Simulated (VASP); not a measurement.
# Co (Fm-3m) in VASP: notebook

The runs below take Co through single point, with RPBE.

All numbers are computed with VASP 6.6.1; they aren't measurements. Logs are shortened: lines on timing, memory, paths and dates and some standing lists are left out, and cuts for length are marked.

## (1) The cell of the first run

It takes space group Fm-3m (No. 225, cubic). Conventional cell: a = 3.486 Å, b = 3.486 Å, c = 3.486 Å, α = 90.00°, β = 90.00°, γ = 90.00°. Co (site symmetry m-3m) has 12 Co at 2.46 Å within 3.3 Å.

## (2) Single point, RPBE

Input file INCAR:

```
PREC = Accurate ; ENCUT = 600
EDIFF = 1E-6 ; ISMEAR = -1
SIGMA = 0.1 ; LREAL = F
LASPH = T ; NELM = 120
ALGO = Normal ; ISIF = 2
LWAVE = F ; LCHARG = F
GGA = RP ; NBANDS = 10
GGA_COMPAT = F
```

Input file KPOINTS:

```
Automatic mesh
0
Gamma
  17 17 17
```

Input file POSCAR:

```
Co
1.0
    0.0000000000      1.7427815101      1.7427815101
    1.7427815101      0.0000000000      1.7427815101
    1.7427815101      1.7427815101      0.0000000000
Co
1
Direct
    0.0000000000      0.0000000000      0.0000000000
```

Potentials or basis: VASP PAW PBE potentials, release 64 (Co).

Started as:

```
> cat potpaw_PBE.64/Co/POTCAR > POTCAR
> mpirun -np 1 vasp_std > vasp.out
```

OUTCAR:

```text
PREC = Accurate
   ENCUT = 600
   EDIFF = 1E-6
   ISMEAR = -1
   LREAL = F
   LASPH = T
   NELM = 120
   ISIF = 2
   GGA = RP

 ion  position               nearest neighbor table
   1  0.000  0.000  0.000-

  LATTYP: Found a face centered cubic cell.
 ALAT       =     3.4855630202

  Lattice vectors:

 A1 = (   0.0000000000,   1.7427815101,   1.7427815101)
 A2 = (   1.7427815101,   0.0000000000,   1.7427815101)
 A3 = (   1.7427815101,   1.7427815101,   0.0000000000)

Analysis of symmetry for initial positions (statically):
=====================================================================
 Subroutine PRICEL returns:
 Original cell was already a primitive cell.

 Routine SETGRP: Setting up the symmetry group for a
 face centered cubic supercell.

 Subroutine GETGRP returns: Found 48 space group operations
 (whereof 48 operations were pure point group operations)
 out of a pool of 48 trial point group operations.

The static configuration has the point symmetry O_h .

Analysis of symmetry for dynamics (positions and initial velocities):
=====================================================================
 Subroutine PRICEL returns:
 Original cell was already a primitive cell.

 Routine SETGRP: Setting up the symmetry group for a
 face centered cubic supercell.

 Subroutine GETGRP returns: Found 48 space group operations
 (whereof 48 operations were pure point group operations)
 out of a pool of 48 trial point group operations.

The dynamic configuration has the point symmetry O_h .

 Subroutine INISYM returns: Found 48 space group operations
 (whereof 48 operations are pure point group operations),
 and found     1 'primitive' translations

----------------------------------------------------------------------------------------

                                     Primitive cell

  volume of cell :      10.5867

  direct lattice vectors                    reciprocal lattice vectors
     0.000000000  1.742781510  1.742781510    -0.286897696  0.286897696  0.286897696
     1.742781510  0.000000000  1.742781510     0.286897696 -0.286897696  0.286897696
     1.742781510  1.742781510  0.000000000     0.286897696  0.286897696 -0.286897696

  length of vectors
     2.464665248  2.464665248  2.464665248     0.496921386  0.496921386  0.496921386

  position of ions in fractional coordinates (direct lattice)
     0.000000000  0.000000000  0.000000000

  ion indices of the primitive-cell ions
   primitive index   ion index
                 1           1

----------------------------------------------------------------------------------------

 KPOINTS: Automatic mesh

Automatic generation of k-mesh.
 Grid dimensions read from file:
 generate k-points for:   17   17   17

 Generating k-lattice:

  Cartesian coordinates                     Fractional coordinates (reciprocal lattice)
    -0.016876335  0.016876335  0.016876335     0.058823529  0.000000000  0.000000000
     0.016876335 -0.016876335  0.016876335     0.000000000  0.058823529  0.000000000
     0.016876335  0.016876335 -0.016876335     0.000000000  0.000000000  0.058823529

  Length of vectors
     0.029230670  0.029230670  0.029230670

  Shift w.r.t. Gamma in fractional coordinates (k-lattice)
     0.000000000  0.000000000  0.000000000

 Subroutine IBZKPT returns following result:
 ===========================================

 Found    165 irreducible k-points:

 Following reciprocal coordinates:
            Coordinates               Weight
  0.000000  0.000000  0.000000      1.000000
  0.058824  0.000000  0.000000      8.000000
  0.117647  0.000000  0.000000      8.000000
  0.176471  0.000000  0.000000      8.000000
  0.235294  0.000000  0.000000      8.000000
  0.294118  0.000000  0.000000      8.000000
[... 16 lines left out ...]
 -0.176471  0.058824  0.000000     24.000000
 -0.117647  0.058824  0.000000     24.000000
 [... further k-points ...]
   k-points           NKPTS =    165   k-points in BZ     NKDIM =    165   number of bands    NBANDS=     10
   number of dos      NEDOS =    301   number of ions     NIONS =      1
   total plane-waves  NPLWV =   8000
   dimension x,y,z NGX =    20 NGY =   20 NGZ =   20
   dimension x,y,z NGXF=    40 NGYF=   40 NGZF=   40
   ions per type =               1
   NGX,Y,Z   is equivalent  to a cutoff of  13.49, 13.49, 13.49 a.u.
   NGXF,Y,Z  is equivalent  to a cutoff of  26.98, 26.98, 26.98 a.u.
 SYSTEM =  unknown system
   PREC   = accura    normal or accurate (medium, high low for compatibility)
   ISTART =      0    job   : 0-new  1-cont  2-samecut
   ICHARG =      2    charge: 1-file 2-atom 10-const
   ISPIN  =      1    spin polarized calculation?
   LNONCOLLINEAR =      F non collinear calculations
   LSORBIT =      F    spin-orbit coupling
   LASPH  =      T    aspherical Exc in radial PAW
   ENCUT  =  600.0 eV  44.10 Ry    6.64 a.u.   4.92  4.92  4.92*2*pi/ulx,y,z
   NELM   =    120;   NELMIN=  2; NELMDL= -5     # of ELM steps
   EDIFF  = 0.1E-05   stopping-criterion for ELM
   LREAL  =      F    real-space projection
   EDIFFG = 0.1E-04   stopping-criterion for IOM
   NSW    =      0    number of steps for IOM
   IBRION =     -1    ionic relax: 0-MD 1-quasi-New 2-CG
   NFREE  =      0    steps in history (QN), initial steepest desc. (CG)
   ISIF   =      2    stress and relaxation
   ISYM   =      2    0-nonsym 1-usesym 2-fastsym
   POTIM  = 0.5000    time-step for ionic-motion
   TEBEG  =    0.0;   TEEND  =   0.0 temperature during run
   PSTRESS=    0.0 pullay stress
   NELECT =       9.0000    total number of electrons
   NUPDOWN=      -1.0000    fix difference up-down
   EMIN   =  10.00;   EMAX   =-10.00  energy-range for DOS
   EFERMI =   0.00;   METHOD = LEGACY
   ISMEAR =    -1;   SIGMA  =   0.10  broadening in eV -4-tet -1-fermi 0-gaus
   EFERMI_NEDOS =   21; number of points for ismear=-14 and -15
   IALGO  =     38    algorithm
   IMIX   =      4    mixing-type and parameters
     AMIX     =   0.40;   BMIX     =  1.00
     AMIX_MAG =   1.60;   BMIX_MAG =  1.00
  volume/ion in A,a.u.               =      10.59        71.44
  Fermi-wavevector in a.u.,A,eV,Ry     =   1.550849  2.930679 32.723797  2.405131
  Thomas-Fermi vector in A             =   2.655453
   LORBIT       =      0    0 simple, 1 ext, 2 COOP (PROOUT), +10 PAW based schemes
   GGA     = RP    functional components
   LHFCALC =     F    Hartree Fock is set to
   AEXX    =    0.0000 exact exchange contribution
   IVDW    =     0    specifies the selected vdW correction
   LEPSILON=     F    determine dielectric tensor
   LRPA    =     F    only Hartree local field effects (RPA)
 non-spin polarized calculation
  energy-cutoff  :      600.00
  volume of cell :       10.59
 maximum number of plane-waves:       365
   NGX =  9   NGY =  9   NGZ =  9

 number of electron       8.9999995 magnetization

 Free energy of the ion-electron system (eV)
  ---------------------------------------------------
  ext. energy  EPLUGINS =         0.00000000
  ---------------------------------------------------
  free energy    TOTEN  =        -6.31711664 eV

  energy without entropy =       -6.23729535  energy(sigma->0) =       -6.27720599

 E-fermi :  10.5854     XC(G=0): -13.4585

 val. band max:       10.5804333918   @ k =   0.4118   0.2353   0.0588
 cond. band min:      10.5941080933   @ k =  -0.2941   0.3529   0.0588
 fundamental gap:      0.0136747015
 Fermi energy:        10.5853600145

 k-point     1 :       0.0000    0.0000    0.0000
  band No.  band energies     occupation
      1       1.6814      2.00000
      2       8.7569      2.00000
      3       8.7569      2.00000
      4       8.7569      2.00000
      5      10.0432      1.99120
      6      10.0432      1.99120
      7      33.8727      0.00000
      8      38.7114      0.00000
      9      38.7114      0.00000
     10      38.7114      0.00000

 k-point     2 :       0.0588    0.0000    0.0000
  band No.  band energies     occupation
      1       1.8219      2.00000
      2       8.7118      2.00000
      3       8.7929      2.00000
      4       8.7929      2.00000
      5      10.0267      1.99253
      6      10.0267      1.99253
      7      33.6246      0.00000
      8      37.0345      0.00000
      9      38.4865      0.00000
     10      38.4865      0.00000

 k-point     3 :       0.1176    0.0000    0.0000
  band No.  band energies     occupation
      1       2.2355      2.00000
      2       8.5909      2.00000
      3       8.8845      2.00000
      4       8.8845      2.00000
      5       9.9938      1.99462
      6       9.9938      1.99462
      7      32.1916      0.00000
      8      35.4131      0.00000
      9      38.0178      0.00000
     10      38.0178      0.00000

 k-point     4 :       0.1765    0.0000    0.0000
  band No.  band energies     occupation
      1       2.8948      2.00000
      2       8.4367      2.00000
      3       8.9776      2.00000
      4       8.9776      2.00000
      5       9.9977      1.99441
      6       9.9977      1.99441
      7      29.5328      0.00000
      8      34.8278      0.00000
      9      37.5401      0.00000
     10      37.5401      0.00000

 k-point     5 :       0.2353    0.0000    0.0000
  band No.  band energies     occupation
      1       3.7394      2.00000
      2       8.3236      2.00000
      3       8.9983      2.00000
      4       8.9983      2.00000
      5      10.1069      1.98342
      6      10.1069      1.98342
      7      26.6644      0.00000
      8      34.3244      0.00000
      9      37.1368      0.00000
     10      37.1368      0.00000

 k-point     6 :       0.2941    0.0000    0.0000
  band No.  band energies     occupation
      1       4.6417      2.00000
      2       8.3783      2.00000
      3       8.9339      2.00000
      4       8.9339      2.00000
      5      10.3222      1.86578
      6      10.3222      1.86578
      7      23.8933      0.00000
      8      33.7350      0.00000
      9      36.8250      0.00000
     10      36.8250      0.00000

 k-point     7 :       0.3529    0.0000    0.0000
  band No.  band energies     occupation
      1       5.3744      2.00000
      2       8.7897      2.00000
      3       8.8347      2.00000
      4       8.8347      2.00000
      5      10.5719      1.06744
      6      10.5719      1.06744
      7      21.3452      0.00000
      8      33.1643      0.00000
      9      36.6010      0.00000
     10      36.6010      0.00000

 k-point     8 :       0.4118    0.0000    0.0000
  band No.  band energies     occupation
      1       5.7654      2.00000
      2       8.7470      2.00000
      3       8.7471      2.00000
      4       9.6006      1.99989
      5      10.7828      0.24379
      6      10.7828      0.24379
      7      19.1898      0.00000
      8      32.7256      0.00000
      9      36.4567      0.00000
     10      36.4567      0.00000

 k-point     9 :       0.4706    0.0000    0.0000
  band No.  band energies     occupation
      1       5.8993      2.00000
      2       8.6973      2.00000
      3       8.6973      2.00000
      4      10.3689      1.79409
      5      10.9024      0.08059
      6      10.9024      0.08059
      7      17.8060      0.00000
      8      32.4901      0.00000
      9      36.3858      0.00000
     10      36.3858      0.00000
[... 118 lines left out ...]
 k-point    19 :      -0.4118    0.0588    0.0000
  band No.  band energies     occupation
      1       5.9205      2.00000
      2       8.6596      2.00000
      3       8.7756      2.00000
      4       9.5287      1.99995
      5      10.7561      0.30709
      6      11.3729      0.00076
      7      18.6565      0.00000
      8      31.9805      0.00000
      9      34.9956      0.00000
     10      36.4165      0.00000

 k-point    20 :      -0.3529    0.0588    0.0000
  band No.  band energies     occupation
      1       5.6395      2.00000
      2       8.7468      2.00000
      3       8.8490      2.00000
      4       8.8580      2.00000
      5      10.5207      1.31245
      6      11.0023      0.03046
      7      20.6388      0.00000
      8      32.1441      0.00000
      9      35.1935      0.00000
     10      37.5650      0.00000

 k-point    21 :      -0.2941    0.0588    0.0000
  band No.  band energies     occupation
      1       5.0205      2.00000
      2       8.3719      2.00000
      3       8.8668      2.00000
      4       8.9516      2.00000
      5      10.2392      1.93916
      6      10.6826      0.54878
      7      23.0937      0.00000
      8      32.4296      0.00000
      9      35.6891      0.00000
     10      38.7322      0.00000

 k-point    22 :      -0.2353    0.0588    0.0000
  band No.  band energies     occupation
      1       4.1517      2.00000
      2       8.2497      2.00000
      3       8.9666      2.00000
      4       9.0425      2.00000
      5       9.9830      1.99517
      6      10.4020      1.72449
      7      25.8097      0.00000
      8      32.8128      0.00000
      9      36.3528      0.00000
     10      39.0759      0.00000

 k-point    23 :      -0.1765    0.0588    0.0000
  band No.  band energies     occupation
      1       3.2747      2.00000
      2       8.3339      2.00000
      3       9.0050      2.00000
      4       9.0498      2.00000
      5       9.8476      1.99875
      6      10.1962      1.95999
      7      28.6640      0.00000
      8      33.2859      0.00000
      9      36.9441      0.00000
     10      39.2616      0.00000

 k-point    24 :      -0.1176    0.0588    0.0000
  band No.  band energies     occupation
      1       2.5497      2.00000
      2       8.4878      2.00000
      3       8.9536      2.00000
      4       8.9571      2.00000
      5       9.8658      1.99850
      6      10.0934      1.98550
      7      31.4299      0.00000
      8      33.9528      0.00000
      9      37.2299      0.00000
     10      39.4057      0.00000

 [... further k-points ...]
[... 5 lines left out ...]
  --------------------------------------------------------------------------------------
  -------------------------------------------------------------------------------------
  Total       -0.0359708     -0.0359708     -0.0359708     -0.0000000      0.0000000      0.0000000
  in kB       -5.4437916     -5.4437916     -5.4437916     -0.0000000      0.0000000      0.0000000
  external PRESSURE =      -5.4437916 kB  Pullay stress =       0.0000000 kB

 VOLUME and BASIS-vectors are now :
 -----------------------------------------------------------------------------
  energy-cutoff  :      600.00
  volume of cell :       10.59
      direct lattice vectors                 reciprocal lattice vectors
     0.000000000  1.742781510  1.742781510    -0.286897696  0.286897696  0.286897696
     1.742781510  0.000000000  1.742781510     0.286897696 -0.286897696  0.286897696
     1.742781510  1.742781510  0.000000000     0.286897696  0.286897696 -0.286897696

 POSITION                                       TOTAL-FORCE (eV/Angst)
 -----------------------------------------------------------------------------------
      0.00000      0.00000      0.00000         0.000000      0.000000     -0.000000
 -----------------------------------------------------------------------------------
    total drift:                                0.000000      0.000000      0.000000

  FREE ENERGIE OF THE ION-ELECTRON SYSTEM (eV)
  ---------------------------------------------------
  free  energy   TOTEN  =        -6.3171166367 eV

  energy  without entropy=       -6.2372953460  energy(sigma->0) =       -6.27720599
```

Run time: 27 s. Hardware: 1 thread of Intel Xeon 8259CL, shared host; peak memory 0.14 GiB.

Results:

```yaml
Free_energy: -6.3171 eV
Pressure: -0.5 GPa
```

Caveat: the PAW data sets were made with another functional, which shifts forces and pressure a little; the run has no spin polarisation.

## (3) Single point, RPBE (volume scaled by 1.04)

Input file INCAR:

```
SYSTEM = Co
ALGO     = Normal         ! electronic algorithm
EDIFF    = 1E-6           ! SCF threshold, eV
ENCUT    = 600            ! plane-wave cutoff, eV
GGA      = RP             ! functional
GGA_COMPAT= .False.      
ISIF     = 2              ! what is computed and relaxed
ISMEAR   = -1             ! smearing method
LASPH    = .True.         ! aspherical terms in the spheres
LCHARG   = .False.        ! write CHGCAR
LREAL    = .False.        ! projectors in reciprocal space
LWAVE    = .False.        ! write WAVECAR
NBANDS   = 10             ! bands
NELM     = 120            ! most SCF steps
PREC     = Accurate       ! precision mode
SIGMA    = 0.1            ! smearing width, eV
```

Input file KPOINTS:

```
k-points
0
Gamma
  17 17 17
  0 0 0
```

Input file POSCAR:

```
Co
1.0
    0.0000000000      1.7657154757      1.7657154757
    1.7657154757      0.0000000000      1.7657154757
    1.7657154757      1.7657154757      0.0000000000
Co
1
Direct
    0.0000000000      0.0000000000      0.0000000000
```

Potentials or basis: VASP PAW PBE potentials, release 64 (Co).

Started as:

```
> cat potpaw_PBE.64/Co/POTCAR > POTCAR
> mpirun -np 1 vasp_std > vasp.out
```

It took 28 s on 1 thread of Intel Xeon 8259CL, shared host; peak memory 0.14 GiB.

The run converged. Its results:

```yaml
Free_energy: -6.3048 eV
Pressure: -8.6 GPa
```

Levels at points of the mesh, in eV from the Fermi level:
| k point | band 2 | band 3 | band 4 | band 5 | band 6 | band 7 |
| --- | --- | --- | --- | --- | --- | --- |
| (0.00, 0.00, 0.00) | -1.72 | -1.72 | -1.72 | -0.51 | -0.51 | 22.98 |

Caveat: the PAW data sets were made with another functional, which shifts forces and pressure a little; the run has no spin polarisation. Spin polarisation is off, so any magnetic state and its effect on volume and gap are missing.

## (4) Single point, RPBE (volume scaled by 1.08)

Input file INCAR:

```
SYSTEM = Co
PREC = Accurate
ENCUT = 600
EDIFF = 1E-6
ISMEAR = -1
SIGMA = 0.1
LREAL = .False.
LASPH = .True.
NELM = 120
ALGO = Normal
ISIF = 2
LWAVE = .False.
LCHARG = .True.
GGA = RP
LELF = .True.
LVHAR = .True.
NBANDS = 10
GGA_COMPAT = .False.
```

Input file KPOINTS:

```
Automatic mesh
0
Gamma
  17 17 17
  0 0 0
```

Input file POSCAR:

```
Co
1.0
    0.0000000000      1.7880686775      1.7880686775
    1.7880686775      0.0000000000      1.7880686775
    1.7880686775      1.7880686775      0.0000000000
Co
1
Direct
    0.0000000000      0.0000000000      0.0000000000
```

Started as:

```
> cat potpaw_PBE.64/Co/POTCAR > POTCAR
> mpirun -np 1 vasp_std > vasp.out
```

It took 32 s on 1 thread of Intel Xeon 8259CL, shared host; peak memory 0.14 GiB.

Results (log left out):

```
Free energy : -6.2735 eV
Pressure    : -14.9 GPa
```

Levels at points of the mesh, in eV from the Fermi level:
```tsv
k point	band 1	band 2	band 3	band 4	band 5	band 6	band 7	band 8
(0.00, 0.00, 0.00)	-8.40	-1.63	-1.63	-1.63	-0.48	-0.48	22.67	26.95
```

Caveat: the PAW data sets were made with another functional, which shifts forces and pressure a little; the run has no spin polarisation. Spin polarisation is off, so any magnetic state and its effect on volume and gap are missing.

## (5) Summary

```csv
cell,gap on the mesh (eV),pressure (GPa)
"a = 2.465 Å, angles 60.0°, 1 atom",none,-0.5
"a = 2.497 Å, angles 60.0°, 1 atom",none,-8.6
"a = 2.529 Å, angles 60.0°, 1 atom",none,-14.9
```

Alike in all rows: task single point; level RPBE; potentials or basis VASP PAW PBE potentials, release 64 (Co); no spin polarisation; k mesh 17 × 17 × 17; cutoff (eV) 600; smearing fermi-dirac 0.1 eV.

Caveats: the PAW data sets were made with another functional, which shifts forces and pressure a little; the run has no spin polarisation.

Absolute energies hang on the potentials; compare differences alone.
